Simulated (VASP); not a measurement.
A run of VASP 6.6.1:

INCAR

```
SYSTEM = Zn
ALGO = Normal ; EDIFF = 1E-6
ENCUT = 500 ; GGA = PS
GGA_COMPAT = .FALSE. ; ISIF = 2
ISMEAR = -1 ; IVDW = 13
LASPH = .TRUE. ; LCHARG = .FALSE.
LREAL = .FALSE. ; LWAVE = .FALSE.
NBANDS = 12 ; NELM = 120
PREC = Accurate ; SIGMA = 0.1
```

File KPOINTS:

```
k-points
0
G
  6 6 4
  0 0 0
```

File POSCAR:

```
Zn
1.0
    3.3057010000      0.0000000000      0.0000000000
   -1.6528510000      2.8628210000      0.0000000000
    0.0000000000      0.0000000000      5.2091000000
Zn
1
Direct
    0.6666666667      0.3333333333      0.0031840000
```

Potentials or basis: VASP PAW PBE potentials, release 64 (Zn).

Command:

```console
$ cat potpaw_PBE.64/Zn/POTCAR > POTCAR
$ mpirun -np 1 vasp_std > vasp.out
```

Hardware: 1 thread of Intel Xeon 6975P-C, with other jobs on the host.

How long does it take, and how much memory?

It took 8.3 s on 1 thread of Intel Xeon 6975P-C (shared host), peak memory 0.16 GiB. Counts: scf iterations 12, k points 21.
